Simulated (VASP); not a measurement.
A run of VASP 6.6.1:

Contents of INCAR:

```
SYSTEM = AlN
PREC = Accurate
ENCUT = 600
EDIFF = 1E-8
ISMEAR = 0
SIGMA = 0.01
LREAL = .False.
LASPH = .True.
NELM = 120
ALGO = Normal
ISIF = 2
LWAVE = .False.
LCHARG = .False.
GGA = CA
NBANDS = 11
IBRION = 8
NSW = 1
LEPSILON = .True.
GGA_COMPAT = .False.
```

KPOINTS

```
regular mesh
0
Gamma
  14 14 14
  0 0 0
```

POSCAR

```
AlN
1.0
    0.0000000000      2.0050879255      2.0050879255
    2.0050879255      0.0000000000      2.0050879255
    2.0050879255      2.0050879255      0.0000000000
Al N
1 1
Direct
    0.5000000000      0.5000000000      0.5000000000
    0.0000000000      0.0000000000      0.0000000000
```

Potentials or basis: VASP PAW LDA potentials, release 64 (Al, N).

Command:

```sh
$ cat potpaw_LDA.64/Al/POTCAR potpaw_LDA.64/N/POTCAR > POTCAR
$ mpirun -np 1 vasp_std > vasp.out
```

Hardware: 1 thread of Intel(R) Xeon(R) Platinum 8259CL CPU @ 2.50GHz (Skylake/Cascade Lake), on a shared host.

Problem. How long does it take, and how much memory?

Solution. Wall time 3 min on 1 thread of Intel(R) Xeon(R) Platinum 8259CL CPU @ 2.50GHz (Skylake/Cascade Lake), with other jobs on the host, peak memory 0.25 GiB. Counts: scf iterations 104, k points 104.
